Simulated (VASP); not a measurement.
# AgB4 (P6/mmm) in VASP: a series of runs

Runs on AgB4. Level: PBE+D3(BJ). Tasks: relaxation of cell and atoms, single point.

Program: VASP 6.6.1. These are calculated values, not measurements. Logs are shortened: lines on timing, memory, paths and dates and some standing lists are left out, and cuts for length are marked.

## 1. The cell of the first run

Symmetry: P6/mmm, No. 191, hexagonal system. Conventional cell: a = 3.062 Å, b = 3.062 Å, c = 6.221 Å, α = 90.00°, β = 90.00°, γ = 120.00°. Ag (site symmetry 6/mmm) has 12 B at 2.37 Å and 6 Ag at 3.06 Å within 3.1 Å. B (site symmetry 3m) has 3 B at 1.77 Å and 3 Ag at 2.37 Å within 2.4 Å.

## 2. Relaxation of cell and atoms, PBE+D3(BJ)

File INCAR:

```
PREC = Accurate
ENCUT = 500
EDIFF = 1E-7
ISMEAR = 0
SIGMA = 0.1
LREAL = F
LASPH = T
NELM = 120
ALGO = Normal
ISIF = 3
LWAVE = F
LCHARG = F
GGA = PE
IVDW = 12
IBRION = 2
NSW = 90
EDIFFG = -0.04
GGA_COMPAT = F
NELMIN = 4
```

File KPOINTS:

```
Automatic mesh
0
Gamma
  6 6 4
```

File POSCAR:

```
AgB4
1.0
    3.0618852500      0.0000000000      0.0000000000
   -1.5309426200      2.6516704100      0.0000000000
    0.0000000000      0.0000000000      6.2206557400
Ag B
1 4
Direct
    0.0000000000      0.0000000000      0.0000000000
    0.3333333300      0.6666666700      0.7459547800
    0.6666666700      0.3333333300      0.7459547800
    0.3333333300      0.6666666700      0.2540452200
    0.6666666700      0.3333333300      0.2540452200
```

Potentials or basis: VASP PAW PBE potentials, release 64 (Ag, B).

The run is started by

```bash
> cat potpaw_PBE.64/Ag/POTCAR potpaw_PBE.64/B/POTCAR > POTCAR
> mpirun -np 1 vasp_std > vasp.out
```

OUTCAR:

```text
PREC = Accurate
   ENCUT = 500
   EDIFF = 1E-7
   ISMEAR = 0
   LREAL = F
   LASPH = T
   NELM = 120
   ISIF = 3
   GGA = PE
   IVDW = 12
   IBRION = 2
   NSW = 90
   EDIFFG = -0.04
   NELMIN = 4
 IVDW          = 12

 ion  position               nearest neighbor table
   1  0.000  0.000  0.000-   2 2.37   3 2.37   4 2.37   5 2.37   2 2.37   4 2.37   3 2.37   5 2.37
                             3 2.37   5 2.37   2 2.37   4 2.37
   2  0.333  0.667  0.746-   3 1.77   3 1.77   3 1.77   1 2.37   1 2.37   1 2.37
   3  0.667  0.333  0.746-   2 1.77   2 1.77   2 1.77   1 2.37   1 2.37   1 2.37
   4  0.333  0.667  0.254-   5 1.77   5 1.77   5 1.77   1 2.37   1 2.37   1 2.37
   5  0.667  0.333  0.254-   4 1.77   4 1.77   4 1.77   1 2.37   1 2.37   1 2.37

  LATTYP: Found a hexagonal cell.
 ALAT       =     3.0618852500
 C/A-ratio  =     2.0316423485

  Lattice vectors:

 A1 = (   3.0618852500,   0.0000000000,   0.0000000000)
 A2 = (  -1.5309426200,   2.6516704100,   0.0000000000)
 A3 = (   0.0000000000,   0.0000000000,   6.2206557400)

Analysis of symmetry for initial positions (statically):
=====================================================================
 Subroutine PRICEL returns:
 Original cell was already a primitive cell.

 Routine SETGRP: Setting up the symmetry group for a
 hexagonal supercell.

 Subroutine GETGRP returns: Found 24 space group operations
 (whereof 24 operations were pure point group operations)
 out of a pool of 24 trial point group operations.

The static configuration has the point symmetry D_6h.

Analysis of symmetry for dynamics (positions and initial velocities):
=====================================================================
 Subroutine PRICEL returns:
 Original cell was already a primitive cell.

 Routine SETGRP: Setting up the symmetry group for a
 hexagonal supercell.

 Subroutine GETGRP returns: Found 24 space group operations
 (whereof 24 operations were pure point group operations)
 out of a pool of 24 trial point group operations.

The dynamic configuration has the point symmetry D_6h.

 Subroutine INISYM returns: Found 24 space group operations
 (whereof 24 operations are pure point group operations),
 and found     1 'primitive' translations

----------------------------------------------------------------------------------------

                                     Primitive cell

  volume of cell :      50.5062

  direct lattice vectors                    reciprocal lattice vectors
     3.061885250  0.000000000  0.000000000     0.326596171  0.188560387  0.000000000
    -1.530942620  2.651670410  0.000000000     0.000000000  0.377120775  0.000000000
     0.000000000  0.000000000  6.220655740     0.000000000  0.000000000  0.160754757

  length of vectors
     3.061885250  3.061885248  6.220655740     0.377120775  0.377120775  0.160754757

  position of ions in fractional coordinates (direct lattice)
     0.000000000  0.000000000  0.000000000
     0.333333330  0.666666670  0.745954780
     0.666666670  0.333333330  0.745954780
     0.333333330  0.666666670  0.254045220
     0.666666670  0.333333330  0.254045220

  ion indices of the primitive-cell ions
   primitive index   ion index
                 1           1
                 2           2
                 3           3
                 4           4
                 5           5

----------------------------------------------------------------------------------------

 KPOINTS: Automatic mesh

Automatic generation of k-mesh.
 Grid dimensions read from file:
 generate k-points for:    6    6    4

 Generating k-lattice:

  Cartesian coordinates                     Fractional coordinates (reciprocal lattice)
     0.054432695  0.031426731  0.000000000     0.166666667  0.000000000  0.000000000
     0.000000000  0.062853462  0.000000000     0.000000000  0.166666667  0.000000000
     0.000000000  0.000000000  0.040188689     0.000000000  0.000000000  0.250000000

  Length of vectors
     0.062853462  0.062853462  0.040188689

  Shift w.r.t. Gamma in fractional coordinates (k-lattice)
     0.000000000  0.000000000  0.000000000

 Subroutine IBZKPT returns following result:
 ===========================================

 Found     21 irreducible k-points:

 Following reciprocal coordinates:
            Coordinates               Weight
  0.000000  0.000000  0.000000      1.000000
  0.166667  0.000000  0.000000      6.000000
  0.333333  0.000000  0.000000      6.000000
  0.500000 -0.000000  0.000000      3.000000
  0.166667  0.166667  0.000000      6.000000
  0.333333  0.166667  0.000000     12.000000
[... 13 lines left out ...]
  0.333333  0.166667  0.500000     12.000000
  0.333333  0.333333  0.500000      2.000000
   k-points           NKPTS =     21   k-points in BZ     NKDIM =     21   number of bands    NBANDS=     15
   number of dos      NEDOS =    301   number of ions     NIONS =      5
   total plane-waves  NPLWV =  27648
   dimension x,y,z NGX =    24 NGY =   24 NGZ =   48
   dimension x,y,z NGXF=    48 NGYF=   48 NGZF=   96
   ions per type =               1   4
   NGX,Y,Z   is equivalent  to a cutoff of  13.03, 13.03, 12.83 a.u.
   NGXF,Y,Z  is equivalent  to a cutoff of  26.06, 26.06, 25.66 a.u.
 SYSTEM =  unknown system
   PREC   = accura    normal or accurate (medium, high low for compatibility)
   ISTART =      0    job   : 0-new  1-cont  2-samecut
   ICHARG =      2    charge: 1-file 2-atom 10-const
   ISPIN  =      1    spin polarized calculation?
   LNONCOLLINEAR =      F non collinear calculations
   LSORBIT =      F    spin-orbit coupling
   LASPH  =      T    aspherical Exc in radial PAW
   ENCUT  =  500.0 eV  36.75 Ry    6.06 a.u.   5.58  5.58 11.34*2*pi/ulx,y,z
   NELM   =    120;   NELMIN=  4; NELMDL= -5     # of ELM steps
   EDIFF  = 0.1E-06   stopping-criterion for ELM
   LREAL  =      F    real-space projection
   EDIFFG = -.4E-01   stopping-criterion for IOM
   NSW    =     90    number of steps for IOM
   IBRION =      2    ionic relax: 0-MD 1-quasi-New 2-CG
   NFREE  =      1    steps in history (QN), initial steepest desc. (CG)
   ISIF   =      3    stress and relaxation
   ISYM   =      2    0-nonsym 1-usesym 2-fastsym
   POTIM  = 0.5000    time-step for ionic-motion
   TEBEG  =    0.0;   TEEND  =   0.0 temperature during run
   PSTRESS=    0.0 pullay stress
   NELECT =      23.0000    total number of electrons
   NUPDOWN=      -1.0000    fix difference up-down
   EMIN   =  10.00;   EMAX   =-10.00  energy-range for DOS
   EFERMI =   0.00;   METHOD = LEGACY
   ISMEAR =     0;   SIGMA  =   0.10  broadening in eV -4-tet -1-fermi 0-gaus
   EFERMI_NEDOS =   21; number of points for ismear=-14 and -15
   IALGO  =     38    algorithm
   IMIX   =      4    mixing-type and parameters
     AMIX     =   0.40;   BMIX     =  1.00
     AMIX_MAG =   1.60;   BMIX_MAG =  1.00
  volume/ion in A,a.u.               =      10.10        68.17
  Fermi-wavevector in a.u.,A,eV,Ry     =   1.259513  2.380134 21.583907  1.586372
  Thomas-Fermi vector in A             =   2.393069
   LORBIT       =      0    0 simple, 1 ext, 2 COOP (PROOUT), +10 PAW based schemes
   GGA     = PE    functional components
   LHFCALC =     F    Hartree Fock is set to
   AEXX    =    0.0000 exact exchange contribution
   IVDW    =    12    specifies the selected vdW correction
   LEPSILON=     F    determine dielectric tensor
   LRPA    =     F    only Hartree local field effects (RPA)
 conjugate gradient relaxation of ions
 non-spin polarized calculation
 Gauss-broadening in eV      SIGMA  =   0.10
  energy-cutoff  :      500.00
  volume of cell :       50.51
 maximum number of plane-waves:      1306
 NGX is ok and might be reduce to    24

--------------------------------------- Ionic step        1  -------------------------------------------

 number of electron      23.0000004 magnetization

 Free energy of the ion-electron system (eV)
  ---------------------------------------------------
  ext. energy  EPLUGINS =         0.00000000
  ---------------------------------------------------
  free energy    TOTEN  =       -24.85033780 eV

  energy without entropy =      -24.83922350  energy(sigma->0) =      -24.84478065

------------------------ aborting loop because EDIFF is reached ----------------------------------------

 Edisp (eV)   -1.26921

 E8    (eV) :    -0.4718

  FORCE on cell =-STRESS in cart. coord.  units (eV):
  Direction    XX          YY          ZZ          XY          YZ          ZX
  --------------------------------------------------------------------------------------
  -------------------------------------------------------------------------------------
  Total       0.27735     0.27735     7.71468     0.00000     0.00000    -0.00000
  in kB       8.79806     8.79806   244.72804     0.00000     0.00000    -0.00000
  external pressure =       87.44 kB  Pullay stress =        0.00 kB
[... 106 lines left out ...]
  FREE ENERGIE OF THE ION-ELECTRON SYSTEM (eV)
  ---------------------------------------------------
  free  energy   TOTEN  =       -26.7206095090 eV

  energy  without entropy=      -26.6995139840  energy(sigma->0) =      -26.71006175

 E-fermi :  10.0502     XC(G=0): -12.9232

 val. band max:        9.9278688372   @ k =   0.5000  -0.0000   0.2500
 cond. band min:      10.0798383423   @ k =   0.3333   0.0000   0.2500
 fundamental gap:      0.1519695050
 Fermi energy:        10.0501810432

 k-point     1 :       0.0000    0.0000    0.0000
  band No.  band energies     occupation
      1      -5.8066      2.00000
      2      -0.1142      2.00000
      3       0.1036      2.00000
      4       2.9736      2.00000
      5       2.9736      2.00000
      6       3.9588      2.00000
      7       3.9588      2.00000
      8       4.1713      2.00000
      9       8.3908      2.00000
     10       8.3908      2.00000
     11      11.0016      0.00000
     12      11.0016      0.00000
     13      12.6006      0.00000
     14      14.0351      0.00000
     15      14.0351      0.00000
[... 343 lines left out ...]
 k-point    21 :       0.3333    0.3333    0.5000
  band No.  band energies     occupation
      1      -1.1104      2.00000
      2      -1.1104      2.00000
      3       1.3839      2.00000
      4       1.3839      2.00000
      5       1.9613      2.00000
      6       2.8993      2.00000
      7       3.7430      2.00000
      8       3.7430      2.00000
      9       5.7857      2.00000
     10       5.7857      2.00000
     11       6.1193      2.00000
     12      11.7890      0.00000
     13      11.7890      0.00000
     14      15.5845      0.00000
     15      15.5845      0.00000

[... ionic steps 4 to 27 ...]

--------------------------------------- Ionic step       28  -------------------------------------------

 number of electron      23.0000001 magnetization

------------------------ aborting loop because EDIFF is reached ----------------------------------------

 Edisp (eV)   -1.45026

 E8    (eV) :    -0.5404
[... 75 lines left out ...]
  energy  without entropy=      -27.7739572554  energy(sigma->0) =      -27.77956288

--------------------------------------- Ionic step       30  -------------------------------------------

 number of electron      23.0000002 magnetization

 Free energy of the ion-electron system (eV)
  ---------------------------------------------------
  ext. energy  EPLUGINS =         0.00000000
  ---------------------------------------------------
  free energy    TOTEN  =       -26.35604361 eV

  energy without entropy =      -26.34546014  energy(sigma->0) =      -26.35075187

 E-fermi :   7.4833     XC(G=0): -12.0652

 val. band max:        7.4401518819   @ k =   0.0000   0.0000   0.5000
 cond. band min:       7.5137247798   @ k =   0.5000  -0.0000   0.5000
 fundamental gap:      0.0735728979
 Fermi energy:         7.4833112130

 k-point     1 :       0.0000    0.0000    0.0000
  band No.  band energies     occupation
      1      -6.6592      2.00000
      2      -2.4363      2.00000
      3      -0.7873      2.00000
      4       1.9605      2.00000
      5       2.0414      2.00000
      6       2.0414      2.00000
      7       2.8554      2.00000
      8       2.8554      2.00000
      9       6.6280      2.00000
     10       6.6280      2.00000
     11       9.0138      0.00000
     12       9.0138      0.00000
     13      11.2998      0.00000
     14      11.6710      0.00000
     15      13.1707      0.00000
[... 394 lines left out ...]
  FREE ENERGIE OF THE ION-ELECTRON SYSTEM (eV)
  ---------------------------------------------------
  free  energy   TOTEN  =       -27.7856218541 eV

  energy  without entropy=      -27.7750383903  energy(sigma->0) =      -27.78033012

 reached required accuracy - stopping structural energy minimisation
```

Run time: 4.8 min. Hardware: 1 thread of Intel Xeon 8481C, shared host; peak memory 0.2 GiB.

What came out:

```
Free energy                           : -27.7856 eV
Relaxed volume                        : 9.06 Å³/atom
Relaxed cell                          : a = 3.040 Å, b = 3.040 Å, c = 5.658 Å, α = 90.00°, β = 90.00°, γ = 120.00°
Space group after relaxing (to 0.1 Å) : P6/mmm (No. 191)
Pressure after relaxing               : -0.5 GPa
Largest force after relaxing          : 0.029 eV/Å
Band gap on the k mesh                : zero (an odd number of electrons rules out a gap without spin polarisation)
Dispersion energy per atom            : -0.286 eV
```

Forces on the atoms (eV/Å):
```
Ag   0.000  0.000  0.000
B    0.000  0.000 -0.029
B    0.000  0.000 -0.029
B    0.000  0.000  0.029
B    0.000  0.000  0.029
```

Final structure:
```
Ag B
1.0
     3.04038    0.00000    0.00000
    -1.52019    2.63304    0.00000
     0.00000    0.00000    5.65826
Ag B
1 4
Direct
  0.00000 0.00000 0.00000
  0.33333 0.66667 0.66478
  0.66667 0.33333 0.66478
  0.33333 0.66667 0.33521
  0.66667 0.33333 0.33521
```

Caveat: the k points lie up to 0.40 Å⁻¹ apart in the final cell, too coarse for converged energies and pressures of a metal; an odd number of electrons without spin polarisation forces a metal; a magnetic or distorted state may lie lower.

## 3. Single point, PBE+D3(BJ)

This run uses another cell than the first one, of 9.07 Å³/atom.

File INCAR:

```
PREC = Accurate
ENCUT = 500
EDIFF = 1E-6
ISMEAR = 0
SIGMA = 0.1
LREAL = F
LASPH = T
NELM = 120
ALGO = Normal
ISIF = 2
LWAVE = F
LCHARG = T
GGA = PE
IVDW = 12
LELF = T
LVHAR = T
NBANDS = 20
GGA_COMPAT = F
```

File KPOINTS:

```
Automatic mesh
0
Gamma
  15 15 8
```

File POSCAR:

```
AgB4
1.0
    3.0321344876      0.0000000000      0.0000000000
   -1.5160672438      2.6259054939      0.0000000000
    0.0000000000      0.0000000000      5.6987359609
Ag B
1 4
Direct
    0.0000000000      0.0000000000      0.0000000000
    0.3333333333      0.6666666667      0.6649505202
    0.6666666667      0.3333333333      0.6649505202
    0.3333333333      0.6666666667      0.3350494798
    0.6666666667      0.3333333333      0.3350494798
```

Potentials or basis: VASP PAW PBE potentials, release 64 (Ag, B).

The run is started by

```bash
> cat potpaw_PBE.64/Ag/POTCAR potpaw_PBE.64/B/POTCAR > POTCAR
> mpirun -np 1 vasp_std > vasp.out
```

Wall time 80 s (1 thread of Intel Xeon 8481C, shared host); peak memory 0.25 GiB.

The run converged. Its results:

```yaml
Free_energy: -27.7993 eV
Pressure: 0.0 GPa
Band_gap_on_the_k_mesh: zero (an odd number of electrons rules out a gap without spin polarisation)
Dispersion_energy_per_atom: -0.285 eV
```

Forces on the atoms (eV/Å):
```
Ag   0.000  0.000  0.000
B    0.000  0.000  0.002
B    0.000  0.000  0.002
B    0.000  0.000 -0.002
B    0.000  0.000 -0.002
```

Stress tensor (GPa, compression positive):
```
 0.00  0.00  0.00
 0.00  0.00  0.00
 0.00  0.00 -0.10
```

Levels at points of the mesh, in eV from the Fermi level:
```csv
k point,band 9,band 10,band 11,band 12,band 13,band 14,band 15,band 16
"(0.00, 0.00, 0.00)",-0.74,-0.74,1.58,1.58,3.62,4.42,4.91,5.84
"(0.00, 0.00, 0.50)",-0.97,-0.97,-0.18,1.86,1.86,4.43,6.50,6.50
```

Caveat: an odd number of electrons without spin polarisation forces a metal; a magnetic or distorted state may lie lower.

(Part 1 of 2 ends here.)

The gap in the log of VASP goes by the Fermi energy; the results here count the filled bands.